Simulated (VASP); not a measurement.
# MnHg (P4/mmm) in VASP: single point with PBE

Aim: the single point of MnHg with PBE.

Program: VASP 6.6.1. These are calculated values, not measurements. Logs are shortened: lines on timing, memory, paths and dates and some standing lists are left out, and cuts for length are marked.

## Step 1: The cell of the first run

It takes space group P4/mmm (No. 123, tetragonal). Conventional cell: a = 3.288 Å, b = 3.288 Å, c = 3.313 Å, α = 90.00°, β = 90.00°, γ = 90.00°. Mn (site symmetry 4/mmm) has 8 Hg at 2.85 Å and 6 Mn at 3.29 to 3.31 Å within 3.8 Å. Hg (site symmetry 4/mmm) has 8 Mn at 2.85 Å and 6 Hg at 3.29 to 3.31 Å within 3.8 Å.

## Step 2: Single point, PBE

File INCAR:

```
ALGO = Normal
EDIFF = 1E-7
ENCUT = 520
GGA = PE
ISIF = 2
ISMEAR = -1
LASPH = T
LCHARG = F
LREAL = F
LWAVE = F
NBANDS = 33
NELM = 80
PREC = Accurate
SIGMA = 0.05
```

File KPOINTS:

```
k-points
0
Gamma
  11 11 6
```

File POSCAR:

```
MnHg
1.0
    0.0000000000      0.0000000000      3.3130000000
    3.2880000000      0.0000000000      0.0000000000
    0.0000000000      6.5760000000      0.0000000000
Mn Hg
2 2
Direct
    0.5000000000      0.5000000000      0.2500000000
    0.5000000000      0.5000000000      0.7500000000
    0.0000000000      0.0000000000      0.0000000000
    0.0000000000      0.0000000000      0.5000000000
```

Potentials or basis: VASP PAW PBE potentials, release 64 (Mn_pv, Hg).

Started as:

```
$ cat potpaw_PBE.64/Mn_pv/POTCAR potpaw_PBE.64/Hg/POTCAR > POTCAR
$ mpirun -np 1 vasp_std > vasp.out
```

OUTCAR:

```text
EDIFF = 1E-7
   ENCUT = 520
   GGA = PE
   ISIF = 2
   ISMEAR = -1
   LASPH = T
   LREAL = F
   NELM = 80
   PREC = Accurate

 ion  position               nearest neighbor table
   1  0.500  0.500  0.250-   3 2.85   4 2.85   3 2.85   4 2.85   3 2.85   4 2.85   3 2.85   4 2.85

   2  0.500  0.500  0.750-   3 2.85   4 2.85   3 2.85   4 2.85   3 2.85   4 2.85   3 2.85   4 2.85

   3  0.000  0.000  0.000-   1 2.85   2 2.85   1 2.85   2 2.85   1 2.85   2 2.85   1 2.85   2 2.85
                             4 3.29   4 3.29
   4  0.000  0.000  0.500-   1 2.85   2 2.85   1 2.85   2 2.85   1 2.85   2 2.85   1 2.85   2 2.85
                             3 3.29   3 3.29

  LATTYP: Found a simple orthorhombic cell.
 ALAT       =     3.2880000000
 B/A-ratio  =     1.0076034063
 C/A-ratio  =     2.0000000000

  Lattice vectors:

 A1 = (  -3.2880000000,   0.0000000000,   0.0000000000)
 A2 = (   0.0000000000,   0.0000000000,   3.3130000000)
 A3 = (   0.0000000000,   6.5760000000,   0.0000000000)

Analysis of symmetry for initial positions (statically):
=====================================================================
 Subroutine PRICEL returns following result:

  LATTYP: Found a simple tetragonal cell.
 ALAT       =     3.2880000000
 C/A-ratio  =     1.0076034063

  Lattice vectors:

 A1 = (   3.2880000000,   0.0000000000,   0.0000000000)
 A2 = (   0.0000000000,   3.2880000000,   0.0000000000)
 A3 = (   0.0000000000,   0.0000000000,   3.3130000000)

   2 primitive cells build up your supercell.

 Routine SETGRP: Setting up the symmetry group for a
 simple orthorhombic supercell.

 Subroutine GETGRP returns: Found  8 space group operations
 (whereof  8 operations were pure point group operations)
 out of a pool of  8 trial point group operations.

The static configuration has the point symmetry D_2h.

Analysis of symmetry for dynamics (positions and initial velocities):
=====================================================================
 Subroutine PRICEL returns following result:

  LATTYP: Found a simple tetragonal cell.
 ALAT       =     3.2880000000
 C/A-ratio  =     1.0076034063

  Lattice vectors:

[... 105 lines left out ...]
   ISTART =      0    job   : 0-new  1-cont  2-samecut
   ICHARG =      2    charge: 1-file 2-atom 10-const
   ISPIN  =      1    spin polarized calculation?
   LNONCOLLINEAR =      F non collinear calculations
   LSORBIT =      F    spin-orbit coupling
   LASPH  =      T    aspherical Exc in radial PAW
   ENCUT  =  520.0 eV  38.22 Ry    6.18 a.u.   6.16  6.11 12.23*2*pi/ulx,y,z
   NELM   =     80;   NELMIN=  2; NELMDL= -5     # of ELM steps
   EDIFF  = 0.1E-06   stopping-criterion for ELM
   LREAL  =      F    real-space projection
   EDIFFG = 0.1E-05   stopping-criterion for IOM
   NSW    =      0    number of steps for IOM
   IBRION =     -1    ionic relax: 0-MD 1-quasi-New 2-CG
   NFREE  =      0    steps in history (QN), initial steepest desc. (CG)
   ISIF   =      2    stress and relaxation
   ISYM   =      2    0-nonsym 1-usesym 2-fastsym
   POTIM  = 0.5000    time-step for ionic-motion
   TEBEG  =    0.0;   TEEND  =   0.0 temperature during run
   PSTRESS=    0.0 pullay stress
   NELECT =      50.0000    total number of electrons
   NUPDOWN=      -1.0000    fix difference up-down
   EMIN   =  10.00;   EMAX   =-10.00  energy-range for DOS
   EFERMI =   0.00;   METHOD = LEGACY
   ISMEAR =    -1;   SIGMA  =   0.05  broadening in eV -4-tet -1-fermi 0-gaus
   EFERMI_NEDOS =   21; number of points for ismear=-14 and -15
   IALGO  =     38    algorithm
   IMIX   =      4    mixing-type and parameters
     AMIX     =   0.40;   BMIX     =  1.00
     AMIX_MAG =   1.60;   BMIX_MAG =  1.00
  volume/ion in A,a.u.               =      17.91       120.85
  Fermi-wavevector in a.u.,A,eV,Ry     =   1.452200  2.744260 28.693127  2.108885
  Thomas-Fermi vector in A             =   2.569610
   LORBIT       =      0    0 simple, 1 ext, 2 COOP (PROOUT), +10 PAW based schemes
   GGA     = PE    functional components
   LHFCALC =     F    Hartree Fock is set to
   AEXX    =    0.0000 exact exchange contribution
   IVDW    =     0    specifies the selected vdW correction
   LEPSILON=     F    determine dielectric tensor
   LRPA    =     F    only Hartree local field effects (RPA)
 non-spin polarized calculation
  energy-cutoff  :      520.00
  volume of cell :       71.63
 maximum number of plane-waves:      1958
 NGX is ok and might be reduce to    28
   NGX = 13   NGY = 13   NGZ = 25

 number of electron      50.0000001 magnetization

 Free energy of the ion-electron system (eV)
  ---------------------------------------------------
  ext. energy  EPLUGINS =         0.00000000
  ---------------------------------------------------
  free energy    TOTEN  =       -14.20016442 eV

  energy without entropy =      -14.11391576  energy(sigma->0) =      -14.15704009

 E-fermi :   4.9160     XC(G=0): -11.8233

 val. band max:        4.9134947448   @ k =   0.2727   0.1818   0.3333
 cond. band min:       4.9194121983   @ k =   0.0909   0.3636   0.3333
 fundamental gap:      0.0059174535
 Fermi energy:         4.9160425336

 k-point     1 :       0.0000    0.0000    0.0000
  band No.  band energies     occupation
      1     -42.7512      2.00000
      2     -42.7322      2.00000
      3     -42.7313      2.00000
      4     -42.7310      2.00000
      5     -42.7309      2.00000
      6     -42.7298      2.00000
[... 853 lines left out ...]
     32       9.7214      0.00000
     33       9.7295      0.00000

 [... further k-points ...]

------------------------ aborting loop because EDIFF is reached ----------------------------------------

  FORCE on cell =-STRESS in cart. coord.  units (eV):
  Direction    XX          YY          ZZ          XY          YZ          ZX
  --------------------------------------------------------------------------------------
  -------------------------------------------------------------------------------------
  Total       -5.9402971     -5.9393710     -5.9694165      0.0000000      0.0000000      0.0000000
  in kB     -132.8628911   -132.8421778   -133.5141868      0.0000000      0.0000000      0.0000000
  external PRESSURE =    -133.0730852 kB  Pullay stress =       0.0000000 kB

 VOLUME and BASIS-vectors are now :
 -----------------------------------------------------------------------------
  energy-cutoff  :      520.00
  volume of cell :       71.63
      direct lattice vectors                 reciprocal lattice vectors
     0.000000000  0.000000000  3.313000000     0.000000000  0.000000000  0.301841232
     3.288000000  0.000000000  0.000000000     0.304136253  0.000000000  0.000000000
     0.000000000  6.576000000  0.000000000     0.000000000  0.152068127  0.000000000

 POSITION                                       TOTAL-FORCE (eV/Angst)
 -----------------------------------------------------------------------------------
      1.64400      1.64400      1.65650        -0.000000      0.000000     -0.000000
      1.64400      4.93200      1.65650         0.000000     -0.000000     -0.000000
      0.00000      0.00000      0.00000         0.000000     -0.000000      0.000000
      0.00000      3.28800      0.00000         0.000000     -0.000000      0.000000
 -----------------------------------------------------------------------------------
    total drift:                                0.000000      0.000000      0.000000

  FREE ENERGIE OF THE ION-ELECTRON SYSTEM (eV)
  ---------------------------------------------------
  free  energy   TOTEN  =       -14.2001644162 eV

  energy  without entropy=      -14.1139157622  energy(sigma->0) =      -14.15704009
```

stdout:

```text
POSCAR found type information on POSCAR MnHg
 POSCAR found :  2 types and       4 ions
 scaLAPACK will be used
 LDA part: xc-table for (Slater+PW92), standard interpolation
 POSCAR, INCAR and KPOINTS ok, starting setup
 FFT: planning ... GRIDC
 FFT: planning ... GRID_SOFT
 FFT: planning ... GRID
 WAVECAR not read
 entering main loop
```

Wall time 3.7 min (1 thread of Intel Xeon Platinum 8259CL at 2.50GHz (Skylake/Cascade Lake), shared host); peak memory 0.39 GiB.

What came out:

| Quantity | Value |
| --- | --- |
| Free energy | -14.2002 eV |
| Pressure | -13.3 GPa |
| Band gap on the k mesh | zero (bands 25 and 26 overlap by 0.71 eV) |

Levels at points of the mesh, in eV from the Fermi level:
```tsv
k point	band 21	band 22	band 23	band 24	band 25	band 26	band 27	band 28	band 29	band 30
(0.00, 0.00, 0.00)	-0.73	-0.71	-0.58	-0.55	0.08	0.27	0.27	0.28	0.78	5.71
(0.00, 0.00, 0.50)	-0.88	-0.88	-0.22	-0.22	-0.19	-0.19	0.18	0.18	1.98	1.98
```

Caveat: the cell stands under tension; spin-orbit coupling is left out, which moves the levels of the heavy elements; the run has no spin polarisation.
